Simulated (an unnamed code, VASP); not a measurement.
## One calculation of Hf2N, two programs

The input INCAR:

```
ALGO = Normal ; EDIFF = 1E-6
ENCUT = 520 ; GGA = PS
ISIF = 2 ; ISMEAR = 0
LASPH = T ; LCHARG = F
LREAL = F ; LWAVE = F
NBANDS = 34 ; NELM = 60
PREC = Accurate ; SIGMA = 0.15
```

KPOINTS

```
k-points
0
Gamma
  8 8 14
```

Contents of POSCAR:

```
Hf2N
1.0
    5.0860759410      0.0000000000      0.0000000000
    0.0000000000      5.0860759410      0.0000000000
    0.0000000000      0.0000000000      3.3583359438
Hf N
4 2
Direct
    0.2954631013      0.2954631013      0.0000000000
    0.7045368987      0.7045368987      0.0000000000
    0.7954631013      0.2045368987      0.5000000000
    0.2045368987      0.7954631013      0.5000000000
    0.0000000000      0.0000000000      0.0000000000
    0.5000000000      0.5000000000      0.5000000000
```

Input for the unnamed code:

```yaml
crystal:
  lattice:
    - [5.086075941, 0.0, 0.0]
    - [0.0, 5.086075941, 0.0]
    - [0.0, 0.0, 3.3583359438]
  atoms:
    - { symbol: Hf, position: [0.2954631013, 0.2954631013, 0.0] }
    - { symbol: Hf, position: [0.7045368987, 0.7045368987, 0.0] }
    - { symbol: Hf, position: [0.7954631013, 0.2045368987, 0.5] }
    - { symbol: Hf, position: [0.2045368987, 0.7954631013, 0.5] }
    - { symbol: "N", position: [0.0, 0.0, 0.0] }
    - { symbol: "N", position: [0.5, 0.5, 0.5] }
basis:
  ecutwfc: 520.0
kpoints:
  mp_grid: { grid: [8, 8, 14] }
hamiltonian:
  xc: pbesol
  pseudopotentials: { kind: paw, paw: { folder: soft_1 } }
scf:
  occupations: { method: gaussian, width: 0.15 }
output:
  forces: true
  stress: true
  eigenvalues: true
```

Alike in both runs: task single point; functional PBEsol; k mesh 8 × 8 × 14; occupations gaussian, width 0.15 eV; no spin polarisation.

```csv
,VASP,unnamed code
version,VASP 6.6.1,unnamed code
potentials or method,"VASP PAW PBE potentials, release 64 (Hf_pv, N)","scalar-relativistic, plane waves, PAW"
plane-wave cutoff (eV),520,520
valence electrons in the cell,50,114
```

|  | VASP | unnamed code | unnamed code less VASP |
| --- | --- | --- | --- |
| gap on the k mesh at the Fermi level (eV) | none | none | - |
| pressure (GPa) | 8.4 | 9.3 | +0.89 |
| traceless stress, the component that is largest in VASP (GPa) | -15.56 | -15.33 | +0.226 |
| rms of the force components (eV/Å) | 0.040 | 0.044 | +0.0040 |

VASP's potentials were made for PBE, not for PBEsol, and the unnamed code warns of the same on its side. Atom by atom the forces differ by 0.004 eV/Å (rms over components). A gap of «none» marks a metal or a gap that the smearing closes. The functional is the same, so the differences come from potentials, cutoffs and numerics. VASP's potentials hold 50 valence electrons a cell and the unnamed code's 114, so a difference there can come from the potentials and not from the codes.

Neither program's run includes spin-orbit coupling.

How long it took:

- unnamed code: 15 s of wall time on 4 threads of an Arm Neoverse V2, started by `dft run input.yaml --threads 4 --pin off --max-ram 8192MiB --backend cpu --events-out ev --progress --plain --runs-dir out`.

Each time is that of a single run on a shared host, so it is rough. A time includes anything else that the run computed. The unnamed code was a development build. These times show the scale of the cost.
